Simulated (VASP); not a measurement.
# TiB2 in VASP: notebook

TiB2 is run at these levels: PBE; tasks: single point.

All numbers are computed with VASP 6.6.1; they aren't measurements. Logs are shortened: lines on timing, memory, paths and dates and some standing lists are left out, and cuts for length are marked.

## Step 1: The cell of the first run

The cell holds a sheet with vacuum, 3 atoms: a = 3.360 Å, b = 3.360 Å, c = 15.000 Å, α = 90.00°, β = 90.00°, γ = 120.00°.

The cell was built from a structure type or drawn by symmetry, and may not be a known phase.

## Step 2: Single point, PBE

Input file INCAR:

```
PREC     = Accurate       # precision mode
ENCUT    = 520            # plane-wave cutoff, eV
EDIFF    = 1E-6           # SCF threshold, eV
ISMEAR   = 0              # smearing method
SIGMA    = 0.1            # smearing width, eV
LREAL    = F              # projectors in reciprocal space
LASPH    = T              # aspherical terms in the spheres
NELM     = 60             # most SCF steps
ALGO     = Normal         # electronic algorithm
ISIF     = 2              # what is computed and relaxed
LWAVE    = F              # write WAVECAR
LCHARG   = F              # write CHGCAR
LDIPOL   = T            
IDIPOL   = 3            
DIPOL    = 0.5 0.5 0.493
GGA      = PE             # functional
NBANDS   = 16             # bands
```

Input file KPOINTS:

```
Automatic mesh
0
Gamma
  6 6 1
```

Input file POSCAR:

```
TiB2
1.0
    3.3603185700      0.0000000000      0.0000000000
   -1.6801592800      2.9101212400      0.0000000000
    0.0000000000      0.0000000000     15.0000000000
Ti B
1 2
Direct
    0.0000000000      0.0000000000      0.5212007500
    0.3333333300      0.6666666700      0.4787992500
    0.6666666700      0.3333333300      0.4787992500
```

Potentials or basis: VASP PAW PBE potentials, release 64 (Ti_sv, B).

Launch:

```sh
$ cat potpaw_PBE.64/Ti_sv/POTCAR potpaw_PBE.64/B/POTCAR > POTCAR
$ mpirun -np 1 vasp_std > vasp.out
```

OUTCAR:

```text
PREC = Accurate
   ENCUT = 520
   EDIFF = 1E-6
   ISMEAR = 0
   LREAL = F
   LASPH = T
   NELM = 60
   ISIF = 2
   GGA = PE

 ion  position               nearest neighbor table
   1  0.000  0.000  0.521-   2 2.04   3 2.04   2 2.04   3 2.04   3 2.04   2 2.04
   2  0.333  0.667  0.479-   3 1.94   3 1.94   3 1.94   1 2.04   1 2.04   1 2.04
   3  0.667  0.333  0.479-   2 1.94   2 1.94   2 1.94   1 2.04   1 2.04   1 2.04

  LATTYP: Found a hexagonal cell.
 ALAT       =     3.3603185700
 C/A-ratio  =     4.4638624843

  Lattice vectors:

 A1 = (   3.3603185700,   0.0000000000,   0.0000000000)
 A2 = (  -1.6801592800,   2.9101212400,   0.0000000000)
 A3 = (   0.0000000000,   0.0000000000,  15.0000000000)

Analysis of symmetry for initial positions (statically):
=====================================================================
 Subroutine PRICEL returns:
 Original cell was already a primitive cell.

 Routine SETGRP: Setting up the symmetry group for a
 hexagonal supercell.

 Subroutine GETGRP returns: Found 12 space group operations
 (whereof 12 operations were pure point group operations)
 out of a pool of 24 trial point group operations.

The static configuration has the point symmetry C_6v.

Analysis of symmetry for dynamics (positions and initial velocities):
=====================================================================
 Subroutine PRICEL returns:
 Original cell was already a primitive cell.

 Routine SETGRP: Setting up the symmetry group for a
 hexagonal supercell.

 Subroutine GETGRP returns: Found 12 space group operations
 (whereof 12 operations were pure point group operations)
 out of a pool of 24 trial point group operations.

The dynamic configuration has the point symmetry C_6v.

 Subroutine INISYM returns: Found 12 space group operations
 (whereof 12 operations are pure point group operations),
 and found     1 'primitive' translations

----------------------------------------------------------------------------------------

                                     Primitive cell

  volume of cell :     146.6840

  direct lattice vectors                    reciprocal lattice vectors
     3.360318570  0.000000000  0.000000000     0.297590832  0.171814147  0.000000000
    -1.680159280  2.910121240  0.000000000     0.000000000  0.343628295  0.000000000
     0.000000000  0.000000000 15.000000000     0.000000000  0.000000000  0.066666667

  length of vectors
     3.360318570  3.360318562 15.000000000     0.343628294  0.343628295  0.066666667

  position of ions in fractional coordinates (direct lattice)
     0.000000000  0.000000000  0.521200750
     0.333333330  0.666666670  0.478799250
     0.666666670  0.333333330  0.478799250

  ion indices of the primitive-cell ions
   primitive index   ion index
                 1           1
                 2           2
                 3           3

----------------------------------------------------------------------------------------

 KPOINTS: Automatic mesh

Automatic generation of k-mesh.
 Grid dimensions read from file:
 generate k-points for:    6    6    1

 Generating k-lattice:

  Cartesian coordinates                     Fractional coordinates (reciprocal lattice)
     0.049598472  0.028635691  0.000000000     0.166666667  0.000000000  0.000000000
     0.000000000  0.057271383  0.000000000     0.000000000  0.166666667  0.000000000
     0.000000000  0.000000000  0.066666667     0.000000000  0.000000000  1.000000000

  Length of vectors
     0.057271382  0.057271383  0.066666667

  Shift w.r.t. Gamma in fractional coordinates (k-lattice)
     0.000000000  0.000000000  0.000000000

 Subroutine IBZKPT returns following result:
 ===========================================

 Found      7 irreducible k-points:

 Following reciprocal coordinates:
            Coordinates               Weight
  0.000000  0.000000  0.000000      1.000000
  0.166667 -0.000000  0.000000      6.000000
  0.333333 -0.000000  0.000000      6.000000
  0.500000 -0.000000  0.000000      3.000000
  0.166667  0.166667  0.000000      6.000000
  0.333333  0.166667  0.000000     12.000000
  0.333333  0.333333  0.000000      2.000000
   k-points           NKPTS =      7   k-points in BZ     NKDIM =      7   number of bands    NBANDS=     16
   number of dos      NEDOS =    301   number of ions     NIONS =      3
   total plane-waves  NPLWV =  87808
   dimension x,y,z NGX =    28 NGY =   28 NGZ =  112
   dimension x,y,z NGXF=    56 NGYF=   56 NGZF=  224
   ions per type =               1   2
   NGX,Y,Z   is equivalent  to a cutoff of  13.85, 13.85, 12.41 a.u.
   NGXF,Y,Z  is equivalent  to a cutoff of  27.71, 27.71, 24.83 a.u.
 SYSTEM =  unknown system
   PREC   = accura    normal or accurate (medium, high low for compatibility)
   ISTART =      0    job   : 0-new  1-cont  2-samecut
   ICHARG =      2    charge: 1-file 2-atom 10-const
   ISPIN  =      1    spin polarized calculation?
   LNONCOLLINEAR =      F non collinear calculations
[... 80 lines left out ...]

 k-point     2 :       0.1667   -0.0000    0.0000
  band No.  band energies     occupation
      1     -58.3759      2.00000
      2     -34.7659      2.00000
      3     -34.7472      2.00000
      4     -34.7109      2.00000
      5     -12.1703      2.00000
      6      -6.7971      2.00000
      7      -5.8981      2.00000
      8      -5.5218      2.00000
      9      -1.8765      1.97437
     10      -1.3749      0.00000
     11      -0.9883      0.00000
     12       1.9439      0.00000
     13       2.6437      0.00000
     14       3.2514      0.00000
     15       3.4460      0.00000
     16       3.5362      0.00000

 k-point     3 :       0.3333   -0.0000    0.0000
  band No.  band energies     occupation
      1     -58.3669      2.00000
      2     -34.8569      2.00000
      3     -34.7519      2.00000
      4     -34.7409      2.00000
      5     -10.9922      2.00000
      6      -8.0563      2.00000
      7      -5.3353      2.00000
      8      -4.4917      2.00000
      9      -2.3252      2.00000
     10      -1.2876      0.00000
     11      -0.7019      0.00000
     12       1.5779      0.00000
     13       2.0027      0.00000
     14       2.1253      0.00000
     15       3.0328      0.00000
     16       4.3600      0.00000

 k-point     4 :       0.5000   -0.0000    0.0000
  band No.  band energies     occupation
      1     -58.3624      2.00000
      2     -34.9090      2.00000
      3     -34.7558      2.00000
      4     -34.7469      2.00000
      5      -9.5461      2.00000
      6      -9.4410      2.00000
      7      -5.0664      2.00000
      8      -3.6551      2.00000
      9      -2.7320      2.00000
     10      -0.8497      0.00000
     11      -0.7288      0.00000
     12       0.9222      0.00000
     13       1.1196      0.00000
     14       1.2253      0.00000
     15       4.4820      0.00000
     16       4.7946      0.00000

 k-point     5 :       0.1667    0.1667    0.0000
  band No.  band energies     occupation
      1     -58.3692      2.00000
      2     -34.8213      2.00000
      3     -34.7542      2.00000
      4     -34.7432      2.00000
      5     -11.3518      2.00000
      6      -7.5295      2.00000
      7      -5.9183      2.00000
      8      -4.5302      2.00000
      9      -2.1582      2.00000
     10      -1.6059      0.11068
     11      -0.6115      0.00000
     12       1.7550      0.00000
     13       2.0829      0.00000
     14       2.5151      0.00000
     15       3.7868      0.00000
     16       3.9254      0.00000

 k-point     6 :       0.3333    0.1667    0.0000
  band No.  band energies     occupation
      1     -58.3624      2.00000
      2     -34.8835      2.00000
      3     -34.7821      2.00000
      4     -34.7467      2.00000
      5     -10.0067      2.00000
      6      -8.6064      2.00000
      7      -5.7178      2.00000
      8      -3.7296      2.00000
      9      -2.9453      2.00000
     10      -0.8059      0.00000
     11      -0.7832      0.00000
     12       1.3711      0.00000
     13       1.4096      0.00000
     14       1.8646      0.00000
     15       3.5744      0.00000
     16       5.3578      0.00000

 k-point     7 :       0.3333    0.3333    0.0000
  band No.  band energies     occupation
      1     -58.3601      2.00000
      2     -34.8499      2.00000
      3     -34.8499      2.00000
      4     -34.7441      2.00000
      5      -9.0087      2.00000
      6      -9.0087      2.00000
      7      -6.2842      2.00000
      8      -3.5767      2.00000
      9      -3.5767      2.00000
     10      -0.6165      0.00000
     11       0.5339      0.00000
     12       0.5339      0.00000
     13       1.6021      0.00000
     14       1.6021      0.00000
     15       3.7913      0.00000
     16       6.0393      0.00000

------------------------ aborting loop because EDIFF is reached ----------------------------------------

 vacuum level on the upper side and lower side of the slab       (xc-potential included)        -1.020         0.516

  FORCE on cell =-STRESS in cart. coord.  units (eV):
  Direction    XX          YY          ZZ          XY          YZ          ZX
  --------------------------------------------------------------------------------------
  -------------------------------------------------------------------------------------
  Total        2.7525025      2.7525025      3.7946887      0.0000000      0.0000000      0.0000000
  in kB       30.0646060     30.0646059     41.4480347      0.0000001      0.0000000      0.0000000
  external PRESSURE =      33.8590822 kB  Pullay stress =       0.0000000 kB

 VOLUME and BASIS-vectors are now :
 -----------------------------------------------------------------------------
  energy-cutoff  :      520.00
  volume of cell :      146.68
      direct lattice vectors                 reciprocal lattice vectors
     3.360318570  0.000000000  0.000000000     0.297590832  0.171814147  0.000000000
    -1.680159280  2.910121240  0.000000000     0.000000000  0.343628295  0.000000000
     0.000000000  0.000000000 15.000000000     0.000000000  0.000000000  0.066666667

 POSITION                                       TOTAL-FORCE (eV/Angst)
 -----------------------------------------------------------------------------------
      0.00000      0.00000      7.81801         0.000000      0.000000      5.983662
     -0.00000      1.94008      7.18199         0.000000     -0.000000     -2.991831
      1.68016      0.97004      7.18199        -0.000000     -0.000000     -2.991831
 -----------------------------------------------------------------------------------
    total drift:                               -0.000000     -0.000000      0.000262

  FREE ENERGIE OF THE ION-ELECTRON SYSTEM (eV)
  ---------------------------------------------------
  free  energy   TOTEN  =       -19.0748717009 eV

  energy  without entropy=      -19.0701957012  energy(sigma->0) =      -19.07253370

 vacuum level on the upper side and lower side of the slab         1.509         3.108
```

Wall time 60 s (1 thread of Intel Xeon 8259CL, shared host); peak memory 0.27 GiB.

Results:

| Property | Result |
| --- | --- |
| Free energy | -19.0749 eV |
| Largest force | 5.984 eV/Å |
| Band gap on the k mesh | 0.16 eV (least direct gap 0.50 eV) |

Forces on the atoms (eV/Å):
```
Ti   0.000  0.000  5.984
B    0.000  0.000 -2.992
B    0.000  0.000 -2.992
```

## Step 3: Single point, PBE

Input file INCAR:

```
SYSTEM = TiB2
  ALGO = Normal
  DIPOL = 0.5 0.5 0.493
  EDIFF = 1E-7
  ENCUT = 520
  GGA = PE
  IDIPOL = 3
  ISIF = 2
  ISMEAR = 0
  LASPH = .True.
  LCHARG = .True.
  LDIPOL = .True.
  LELF = .True.
  LREAL = .False.
  LVACPOTAV = .True.
  LVHAR = .True.
  LWAVE = .False.
  NBANDS = 16
  NELM = 60
  PREC = Accurate
  SIGMA = 0.1
```

Input file KPOINTS:

```
k-points
0
Gamma
  6 6 1
  0 0 0
```

POSCAR is that of step 2.

Potentials or basis: VASP PAW PBE potentials, release 64 (Ti_sv, B).

Launch:

```sh
$ cat potpaw_PBE.64/Ti_sv/POTCAR potpaw_PBE.64/B/POTCAR > POTCAR
$ mpirun -np 1 vasp_std > vasp.out
```

It took 85 s on 1 thread of Intel Xeon 8259CL, shared host; peak memory 0.27 GiB.

It converged, with:

```
Free energy            : -19.0749 eV
Largest force          : 5.984 eV/Å
Band gap on the k mesh : 0.16 eV (least direct gap 0.50 eV)
```

Forces on the atoms (eV/Å):
```
Ti   0.000  0.000  5.984
B    0.000  0.000 -2.992
B    0.000  0.000 -2.992
```

Levels at points of the mesh, in eV from the valence-band top:
```
           k point  band 7  band 8  band 9  band 10  band 11  band 12
(0.00, 0.00, 0.00)   -4.41   -4.13    0.00     0.50     0.50     3.34
(0.50, 0.00, 0.00)   -3.30   -1.89   -0.97     0.92     1.04     2.69
```

## Step 4: Single point, PBE

This run uses another cell than the first one.

Input file INCAR:

```
ALGO = Normal ; DIPOL = 0.5 0.5 0.295
EDIFF = 1E-7 ; ENCUT = 520
GGA = PE ; IDIPOL = 3
ISIF = 2 ; ISMEAR = 0
LASPH = True ; LCHARG = False
LDIPOL = True ; LREAL = False
LWAVE = False ; NBANDS = 16
NELM = 60 ; PREC = Accurate
SIGMA = 0.1
```

Input file KPOINTS:

```
k-points
0
Gamma
  6 6 1
```

Input file POSCAR:

```
TiB2
1.0
    3.1372294885     -0.0000000027      0.0000000000
   -1.5686147419      2.7169204359      0.0000000000
    0.0000000000      0.0000000000     25.0720450000
Ti B
1 2
Direct
    0.0000000000      0.0000000000      0.3264660161
    0.3333333333      0.6666666667      0.2791319596
    0.6666666667      0.3333333333      0.2791319596
```

Launch:

```sh
$ cat potpaw_PBE.64/Ti_sv/POTCAR potpaw_PBE.64/B/POTCAR > POTCAR
$ mpirun -np 1 vasp_std > vasp.out
```

Wall time 90 s (1 thread of Intel Xeon 8259CL, shared host); peak memory 0.31 GiB.

Results (log left out):

| Property | Result |
| --- | --- |
| Free energy | -20.7772 eV |
| Band gap on the k mesh | 0.36 eV |

Levels at points of the mesh, in eV from the valence-band top:
```csv
k point,band 5,band 6,band 7,band 8,band 9,band 10,band 11,band 12,band 13,band 14
"(0.00, 0.00, 0.00)",-11.05,-4.67,-2.20,-2.20,-0.34,0.75,0.75,2.16,3.71,3.91
"(0.50, 0.00, 0.00)",-8.20,-7.23,-3.35,-1.77,-0.30,0.56,1.95,2.74,3.45,4.71
```

## Step 5: Single point, PBE

This run uses another cell than the first one.

Input file INCAR:

```
  ALGO = Normal
  DIPOL = 0.5 0.5 0.295
  EDIFF = 1E-6
  ENCUT = 520
  GGA = PE
  IDIPOL = 3
  ISIF = 2
  ISMEAR = 0
  LASPH = True
  LCHARG = False
  LDIPOL = True
  LREAL = False
  LWAVE = False
  NBANDS = 16
  NELM = 80
  PREC = Accurate
  SIGMA = 0.02
```

Input file KPOINTS:

```
k-points
0
Gamma
  12 12 1
```

POSCAR is that of step 4.

Launch:

```sh
$ cat potpaw_PBE.64/Ti_sv/POTCAR potpaw_PBE.64/B/POTCAR > POTCAR
$ mpirun -np 1 vasp_std > vasp.out
```

It took 2.9 min on 1 thread of Intel Xeon 8259CL, shared host; peak memory 0.32 GiB.

Results (log left out):

```
Free energy            : -20.7953 eV
Largest force          : 0.033 eV/Å
Band gap on the k mesh : 0.44 eV
```

Forces on the atoms (eV/Å):
```
Ti   0.000  0.000  0.033
B    0.000  0.000 -0.017
B    0.000  0.000 -0.017
```

Levels at points of the mesh, in eV from the valence-band top:
```csv
k point,band 5,band 6,band 7,band 8,band 9,band 10,band 11,band 12,band 13,band 14
"(0.00, 0.00, 0.00)",-11.04,-4.66,-2.20,-2.20,-0.22,0.75,0.75,2.17,3.91,3.91
"(0.50, 0.00, 0.00)",-8.20,-7.23,-3.35,-1.77,-0.29,0.59,1.98,2.72,3.45,4.72
```

## Step 6: Single point, PBE

This run uses another cell than the first one.

Input file INCAR:

```
SYSTEM = TiB2
ALGO = Normal ; DIPOL = 0.5 0.5 0.282
EDIFF = 1E-6 ; ENCUT = 520
GGA = PE ; IDIPOL = 3
ISIF = 2 ; ISMEAR = 0
LASPH = .True. ; LCHARG = .True.
LDIPOL = .True. ; LELF = .True.
LREAL = .False. ; LVACPOTAV = .True.
LVHAR = .True. ; LWAVE = .False.
NBANDS = 16 ; NELM = 60
PREC = Accurate ; SIGMA = 0.02
```

Input file KPOINTS:

```
k-points
0
Gamma
  12 12 1
  0 0 0
```

Input file POSCAR:

```
TiB2
1.0
    3.1341966401     -0.0000000027      0.0000000000
   -1.5670983177      2.7142939121      0.0000000000
    0.0000000000      0.0000000000     26.1735231892
Ti B
1 2
Direct
    0.0000000000      0.0000000000      0.3128126493
    0.3333333333      0.6666666667      0.2673422970
    0.6666666667      0.3333333333      0.2673422970
```

Potentials or basis: VASP PAW PBE potentials, release 64 (Ti_sv, B).

Launch:

```sh
$ cat potpaw_PBE.64/Ti_sv/POTCAR potpaw_PBE.64/B/POTCAR > POTCAR
$ mpirun -np 1 vasp_std > vasp.out
```

It took 3.1 min on 1 thread of Intel Xeon 8259CL, shared host; peak memory 0.33 GiB.

It converged, with:

| Quantity | Value |
| --- | --- |
| Free energy | -20.7954 eV |
| Largest force | 0.015 eV/Å |
| Band gap on the k mesh | 0.43 eV |

Forces in eV/Å, atoms in the order of the input:
```
Ti   0.000  0.000  0.015
B    0.000  0.000 -0.008
B    0.000  0.000 -0.008
```

Levels at points of the mesh, in eV from the valence-band top:
| k point | band 6 | band 7 | band 8 | band 9 | band 10 | band 11 | band 12 | band 13 |
| --- | --- | --- | --- | --- | --- | --- | --- | --- |
| (0.00, 0.00, 0.00) | -4.66 | -2.19 | -2.19 | -0.23 | 0.75 | 0.75 | 2.15 | 3.89 |
| (0.50, 0.00, 0.00) | -7.24 | -3.35 | -1.78 | -0.29 | 0.58 | 1.98 | 2.73 | 3.45 |

## Step 7: Summary

```tsv
cell	k mesh	smearing	gap on the mesh (eV)	largest force (eV/Å)
a = 3.360, b = 3.360, c = 15.000 Å, angles 90.0, 90.0, 120.0°, 3 atoms, atomic positions A	6 × 6 × 1	gaussian 0.1 eV	0.16	5.98
a = 3.137, b = 3.137, c = 25.072 Å, angles 90.0, 90.0, 120.0°, 3 atoms, atomic positions B	6 × 6 × 1	gaussian 0.1 eV	0.36	-
a = 3.137, b = 3.137, c = 25.072 Å, angles 90.0, 90.0, 120.0°, 3 atoms, atomic positions B	12 × 12 × 1	gaussian 0.02 eV	0.44	0.03
a = 3.134, b = 3.134, c = 26.174 Å, angles 90.0, 90.0, 120.0°, 3 atoms, atomic positions B	12 × 12 × 1	gaussian 0.02 eV	0.43	0.02
```

Alike in all rows: task single point; level PBE; potentials or basis VASP PAW PBE potentials, release 64 (Ti_sv, B); no spin polarisation; cutoff (eV) 520.

Absolute energies hang on the potentials; compare differences alone.
